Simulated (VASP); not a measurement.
Here is a VASP 6.6.1 calculation.

INCAR

```
PREC = Accurate
ENCUT = 500
EDIFF = 1E-6
ISMEAR = 0
SIGMA = 0.2
LREAL = F
LASPH = T
NELM = 200
ALGO = Normal
ISIF = 2
LWAVE = F
LCHARG = F
GGA = PE
NBANDS = 39
GGA_COMPAT = F
LMAXMIX = 6
```

The input KPOINTS:

```
Automatic mesh
0
Gamma
  3 3 3
```

POSCAR

```
RbLaSn3
1.0
    5.4616013945      0.0000000025      0.0000000000
   -2.7308006995      4.7298855518      0.0000000000
    0.0000000000      0.0000000000      6.5723819792
Rb La Sn
1 1 3
Direct
    0.6666666667      0.3333333333      0.5000000000
    0.3333333333      0.6666666667      0.5000000000
    0.0000000000      0.0000000000      0.7566851584
    0.0000000000      0.0000000000      0.2433148416
    0.6666666667      0.3333333333      0.0000000000
```

Potentials or basis: VASP PAW PBE potentials, release 64 (Rb_sv, La, Sn_d).

Launch:

```bash
$ cat potpaw_PBE.64/Rb_sv/POTCAR potpaw_PBE.64/La/POTCAR potpaw_PBE.64/Sn_d/POTCAR > POTCAR
$ mpirun -np 1 vasp_std > vasp.out
```

Problem. Predict the largest force.

Solution. 0.056 eV/Å.

Problem. Predict the band gap on the k mesh.

Solution. Zero (bands 31 and 32 overlap by 0.11 eV).

Problem. What does it give for the pressure?

Solution. 0.2 GPa.

Stress tensor (GPa, compression positive):
```
-0.06  0.00  0.00
 0.00 -0.06  0.00
 0.00  0.00  0.58
```

Caveat: the k points lie up to 0.44 Å⁻¹ apart; spin-orbit coupling is left out, which moves the levels of the heavy elements.

Time and hardware: the PBE single point behind this (5 atoms in its input) took 50 s of wall time on one MPI rank of Intel Xeon 8481C. The host was shared with other jobs.
